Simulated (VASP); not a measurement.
# MgSe in VASP: a series of runs

MgSe is run at these levels: PBE+D3(BJ); tasks: single point.

Everything below comes from runs of VASP 6.6.1. Logs are shortened: lines on timing, memory, paths and dates and some standing lists are left out, and cuts for length are marked.

## (1) The cell of the first run

The cell holds a slab with vacuum, 4 atoms: a = 3.854 Å, b = 3.854 Å, c = 20.721 Å, α = 90.00°, β = 90.00°, γ = 60.00°.

## (2) Single point, PBE+D3(BJ)

INCAR

```
PREC = Accurate
ENCUT = 520
EDIFF = 1E-6
ISMEAR = -1
SIGMA = 0.05
LREAL = F
LASPH = T
NELM = 120
ALGO = Normal
ISIF = 2
LWAVE = F
LCHARG = F
LDIPOL = T
IDIPOL = 3
DIPOL = 0.5 0.5 0.500
GGA = PE
IVDW = 12
EFIELD = 0.1
NBANDS = 16
GGA_COMPAT = F
NELMDL = -8
```

KPOINTS

```
Automatic mesh
0
Gamma
  6 6 1
```

POSCAR

```
MgSe
1.0
    3.8544390642      0.0000000000      0.0000000000
    1.9272195321      3.3380421470      0.0000000000
    0.0000000000      0.0000000000     20.7207044760
Mg Se
2 2
Direct
    0.0000000000      0.0000000000      0.3860872592
    0.6666666667      0.6666666667      0.5379709136
    0.3333333333      0.3333333333      0.4620290864
    0.0000000000      0.0000000000      0.6139127408
```

Potentials or basis: VASP PAW PBE potentials, release 64 (Mg, Se).

Run with:

```sh
$ cat potpaw_PBE.64/Mg/POTCAR potpaw_PBE.64/Se/POTCAR > POTCAR
$ mpirun -np 1 vasp_std > vasp.out
```

OUTCAR:

```text
PREC = Accurate
   ENCUT = 520
   EDIFF = 1E-6
   ISMEAR = -1
   LREAL = F
   LASPH = T
   NELM = 120
   ISIF = 2
   GGA = PE
   IVDW = 12
   NELMDL = -8
 IVDW          = 12

 ion  position               nearest neighbor table
   1  0.000  0.000  0.386-   3 2.73   3 2.73   3 2.73
   2  0.667  0.667  0.538-   3 2.73   4 2.73   3 2.73   4 2.73   4 2.73   3 2.73
   3  0.333  0.333  0.462-   2 2.73   1 2.73   2 2.73   1 2.73   1 2.73   2 2.73
   4  0.000  0.000  0.614-   2 2.73   2 2.73   2 2.73

  LATTYP: Found a hexagonal cell.
 ALAT       =     3.8544390643
 C/A-ratio  =     5.3758028420

  Lattice vectors:

 A1 = (  -1.9272195321,  -3.3380421470,   0.0000000000)
 A2 = (   3.8544390642,   0.0000000000,   0.0000000000)
 A3 = (   0.0000000000,   0.0000000000,  20.7207044760)

Analysis of symmetry for initial positions (statically):
=====================================================================
 Subroutine PRICEL returns:
 Original cell was already a primitive cell.

 Routine SETGRP: Setting up the symmetry group for a
 hexagonal supercell.

 Subroutine GETGRP returns: Found  6 space group operations
 (whereof  6 operations were pure point group operations)
 out of a pool of 24 trial point group operations.

The static configuration has the point symmetry C_3v.

Analysis of symmetry for dynamics (positions and initial velocities):
=====================================================================
 An external electric field (EFIELD) may reduce the allowed symmetry operations
 Subroutine PRICEL returns:
 Original cell was already a primitive cell.

 Routine SETGRP: Setting up the symmetry group for a
 hexagonal supercell.

 Subroutine GETGRP returns: Found  6 space group operations
 (whereof  6 operations were pure point group operations)
 out of a pool of 24 trial point group operations.

The dynamic configuration has the point symmetry C_3v.

 Subroutine INISYM returns: Found  6 space group operations
 (whereof  6 operations are pure point group operations),
 and found     1 'primitive' translations

----------------------------------------------------------------------------------------

                                     Primitive cell

  volume of cell :     266.5984

  direct lattice vectors                    reciprocal lattice vectors
     3.854439064  0.000000000  0.000000000     0.259441123 -0.149788402  0.000000000
     1.927219532  3.338042147  0.000000000     0.000000000  0.299576805  0.000000000
     0.000000000  0.000000000 20.720704476     0.000000000  0.000000000  0.048260907

  length of vectors
     3.854439064  3.854439064 20.720704476     0.299576805  0.299576805  0.048260907

  position of ions in fractional coordinates (direct lattice)
     0.000000000  0.000000000  0.386087259
     0.666666667  0.666666667  0.537970914
     0.333333333  0.333333333  0.462029086
     0.000000000  0.000000000  0.613912741

  ion indices of the primitive-cell ions
   primitive index   ion index
                 1           1
                 2           2
                 3           3
                 4           4

----------------------------------------------------------------------------------------

 KPOINTS: Automatic mesh

Automatic generation of k-mesh.
 Grid dimensions read from file:
 generate k-points for:    6    6    1

 Generating k-lattice:

  Cartesian coordinates                     Fractional coordinates (reciprocal lattice)
     0.043240187 -0.024964734  0.000000000     0.166666667  0.000000000  0.000000000
     0.000000000  0.049929467  0.000000000     0.000000000  0.166666667  0.000000000
     0.000000000  0.000000000  0.048260907     0.000000000  0.000000000  1.000000000

  Length of vectors
     0.049929467  0.049929467  0.048260907

  Shift w.r.t. Gamma in fractional coordinates (k-lattice)
     0.000000000  0.000000000  0.000000000

 Subroutine IBZKPT returns following result:
 ===========================================

 Found      7 irreducible k-points:

 Following reciprocal coordinates:
            Coordinates               Weight
  0.000000  0.000000  0.000000      1.000000
  0.166667  0.000000  0.000000      6.000000
  0.333333 -0.000000  0.000000      6.000000
  0.500000 -0.000000  0.000000      3.000000
  0.333333  0.166667  0.000000      6.000000
  0.500000  0.166667  0.000000     12.000000
 -0.333333  0.333333  0.000000      2.000000
   k-points           NKPTS =      7   k-points in BZ     NKDIM =      7   number of bands    NBANDS=     16
   number of dos      NEDOS =    301   number of ions     NIONS =      4
   total plane-waves  NPLWV = 144000
   dimension x,y,z NGX =    30 NGY =   30 NGZ =  160
   dimension x,y,z NGXF=    60 NGYF=   60 NGZF=  320
   ions per type =               2   2
   NGX,Y,Z   is equivalent  to a cutoff of  12.94, 12.94, 12.84 a.u.
   NGXF,Y,Z  is equivalent  to a cutoff of  25.88, 25.88, 25.67 a.u.
 SYSTEM =  unknown system
   PREC   = accura    normal or accurate (medium, high low for compatibility)
   ISTART =      0    job   : 0-new  1-cont  2-samecut
   ICHARG =      2    charge: 1-file 2-atom 10-const
   ISPIN  =      1    spin polarized calculation?
   LNONCOLLINEAR =      F non collinear calculations
   LSORBIT =      F    spin-orbit coupling
   LASPH  =      T    aspherical Exc in radial PAW
   ENCUT  =  520.0 eV  38.22 Ry    6.18 a.u.   7.17  7.17 38.53*2*pi/ulx,y,z
   NELM   =    120;   NELMIN=  2; NELMDL= -8     # of ELM steps
   EDIFF  = 0.1E-05   stopping-criterion for ELM
   LREAL  =      F    real-space projection
   EDIFFG = 0.1E-04   stopping-criterion for IOM
   NSW    =      0    number of steps for IOM
   IBRION =     -1    ionic relax: 0-MD 1-quasi-New 2-CG
   NFREE  =      0    steps in history (QN), initial steepest desc. (CG)
   ISIF   =      2    stress and relaxation
   ISYM   =      2    0-nonsym 1-usesym 2-fastsym
   POTIM  = 0.5000    time-step for ionic-motion
   TEBEG  =    0.0;   TEEND  =   0.0 temperature during run
   PSTRESS=    0.0 pullay stress
   NELECT =      16.0000    total number of electrons
   NUPDOWN=      -1.0000    fix difference up-down
   EMIN   =  10.00;   EMAX   =-10.00  energy-range for DOS
   EFERMI =   0.00;   METHOD = LEGACY
   ISMEAR =    -1;   SIGMA  =   0.05  broadening in eV -4-tet -1-fermi 0-gaus
   EFERMI_NEDOS =   21; number of points for ismear=-14 and -15
   IALGO  =     38    algorithm
   IMIX   =      4    mixing-type and parameters
     AMIX     =   0.40;   BMIX     =  1.00
     AMIX_MAG =   1.60;   BMIX_MAG =  1.00
  volume/ion in A,a.u.               =      66.65       449.77
  Fermi-wavevector in a.u.,A,eV,Ry     =   0.640957  1.211233  5.589628  0.410826
  Thomas-Fermi vector in A             =   1.707137
   LORBIT       =      0    0 simple, 1 ext, 2 COOP (PROOUT), +10 PAW based schemes
   GGA     = PE    functional components
   LHFCALC =     F    Hartree Fock is set to
   AEXX    =    0.0000 exact exchange contribution
   IVDW    =    12    specifies the selected vdW correction
   LEPSILON=     F    determine dielectric tensor
   LRPA    =     F    only Hartree local field effects (RPA)
 non-spin polarized calculation
  energy-cutoff  :      520.00
  volume of cell :      266.60
 maximum number of plane-waves:      7209
 NGX is ok and might be reduce to    30

 number of electron      15.9999999 magnetization

 dipolmoment           0.000000      0.000000      0.254002 electrons x Angstroem

 Free energy of the ion-electron system (eV)
  ---------------------------------------------------
  ext. energy  EPLUGINS =         0.00000000
  ---------------------------------------------------
  free energy    TOTEN  =       -12.07656834 eV

  energy without entropy =      -12.04653630  energy(sigma->0) =      -12.06155232

 E-fermi :  -2.2697     XC(G=0):  -3.8404

 val. band max:       -2.3318734725   @ k =   0.3333  -0.0000   0.0000
 cond. band min:      -2.2310630388   @ k =   0.3333  -0.0000   0.0000
 fundamental gap:      0.1008104337
 Fermi energy:        -2.2697201371

 k-point     1 :       0.0000    0.0000    0.0000
  band No.  band energies     occupation
      1     -16.0605      2.00000
      2     -13.9596      2.00000
      3      -7.3487      2.00000
      4      -4.3086      2.00000
      5      -3.8919      2.00000
      6      -3.8919      2.00000
[... 8 lines left out ...]
     15       3.3871      0.00000
     16       3.7838      0.00000

 k-point     2 :       0.1667    0.0000    0.0000
  band No.  band energies     occupation
      1     -15.8917      2.00000
      2     -13.8249      2.00000
      3      -7.0966      2.00000
      4      -5.4333      2.00000
      5      -4.1762      2.00000
      6      -3.7671      2.00000
[... 8 lines left out ...]
     15       3.9120      0.00000
     16       4.0635      0.00000

 k-point     3 :       0.3333   -0.0000    0.0000
  band No.  band energies     occupation
      1     -15.5067      2.00000
      2     -13.5303      2.00000
      3      -7.1355      2.00000
      4      -6.4531      2.00000
      5      -4.6442      2.00000
      6      -4.3551      2.00000
[... 8 lines left out ...]
     15       3.7375      0.00000
     16       4.3494      0.00000

 k-point     4 :       0.5000   -0.0000    0.0000
  band No.  band energies     occupation
      1     -15.2819      2.00000
      2     -13.3682      2.00000
      3      -7.8250      2.00000
      4      -6.1466      2.00000
      5      -4.8441      2.00000
      6      -4.7582      2.00000
[... 8 lines left out ...]
     15       3.7958      0.00000
     16       4.5749      0.00000

 k-point     5 :       0.3333    0.1667    0.0000
  band No.  band energies     occupation
      1     -15.6112      2.00000
      2     -13.6077      2.00000
      3      -6.7181      2.00000
      4      -6.4865      2.00000
      5      -4.9730      2.00000
      6      -3.8735      2.00000
[... 8 lines left out ...]
     15       3.7689      0.00000
     16       4.1676      0.00000

 k-point     6 :       0.5000    0.1667    0.0000
  band No.  band energies     occupation
      1     -15.2882      2.00000
      2     -13.3688      2.00000
      3      -7.4698      2.00000
      4      -6.1097      2.00000
      5      -5.7099      2.00000
      6      -4.5058      2.00000
[... 8 lines left out ...]
     15       4.2839      0.00000
     16       4.6273      0.00000

 k-point     7 :      -0.3333    0.3333    0.0000
  band No.  band energies     occupation
      1     -15.1741      2.00000
      2     -13.2839      2.00000
      3      -6.9980      2.00000
      4      -6.9626      2.00000
      5      -5.8237      2.00000
      6      -4.4905      2.00000
[... 8 lines left out ...]
     15       4.5217      0.00000
     16       4.7172      0.00000

------------------------ aborting loop because EDIFF is reached ----------------------------------------

 vacuum level on the upper side and lower side of the slab       (xc-potential included)         0.725        -0.737

 Edisp (eV)   -0.96876

 E8    (eV) :    -0.4347

  FORCE on cell =-STRESS in cart. coord.  units (eV):
  Direction    XX          YY          ZZ          XY          YZ          ZX
  --------------------------------------------------------------------------------------
  -------------------------------------------------------------------------------------
  Total      -1.95882    -1.95882    -1.14519     0.00000    -0.00000    -0.00000
  in kB     -11.77192   -11.77192    -6.88226     0.00000    -0.00000    -0.00000
  external pressure =      -10.14 kB  Pullay stress =        0.00 kB

 VOLUME and BASIS-vectors are now :
 -----------------------------------------------------------------------------
  energy-cutoff  :      520.00
  volume of cell :      266.60
      direct lattice vectors                 reciprocal lattice vectors
     3.854439064  0.000000000  0.000000000     0.259441123 -0.149788402  0.000000000
     1.927219532  3.338042147  0.000000000     0.000000000  0.299576805  0.000000000
     0.000000000  0.000000000 20.720704476     0.000000000  0.000000000  0.048260907

 POSITION                                       TOTAL-FORCE (eV/Angst)
 -----------------------------------------------------------------------------------
      0.00000      0.00000      8.00000         0.000000      0.000000      0.677560
      3.85444      2.22536     11.14714         0.000000     -0.000000      1.258931
      1.92722      1.11268      9.57357        -0.000000      0.000000     -1.285790
      0.00000      0.00000     12.72070         0.000000     -0.000000     -0.650701
 -----------------------------------------------------------------------------------
    total drift:                                0.000000      0.000000      0.000266

  FREE ENERGIE OF THE ION-ELECTRON SYSTEM (eV)
  ---------------------------------------------------
  free  energy   TOTEN  =       -13.0453320741 eV

  energy  without entropy=      -13.0153000296  energy(sigma->0) =      -13.03031605

 vacuum level on the upper side and lower side of the slab         3.616         2.064
```

Wall time 1.7 min (1 thread of Intel Xeon 8481C, shared host); peak memory 0.38 GiB.

Results:

* Free energy: -13.0453 eV
* Largest force: 1.286 eV/Å
* Band gap on the k mesh: zero (bands 8 and 9 overlap by 0.49 eV)
* Dispersion energy per atom: -0.242 eV

Forces in eV/Å, atoms in the order of the input:
```
Mg   0.000  0.000  0.678
Mg   0.000  0.000  1.259
Se   0.000  0.000 -1.286
Se   0.000  0.000 -0.651
```

Levels at points of the mesh, in eV from the Fermi level:
| k point | band 5 | band 6 | band 7 | band 8 | band 9 | band 10 | band 11 | band 12 |
| --- | --- | --- | --- | --- | --- | --- | --- | --- |
| (0.00, 0.00, 0.00) | -1.62 | -1.62 | -0.32 | 0.53 | 0.53 | 2.44 | 3.62 | 4.73 |
| (0.50, 0.00, 0.00) | -2.57 | -2.49 | -0.97 | -0.23 | 0.45 | 1.69 | 2.79 | 4.36 |

(Continued in part 2 of 2.)

The gap in the log of VASP goes by the Fermi energy; the results here count the filled bands.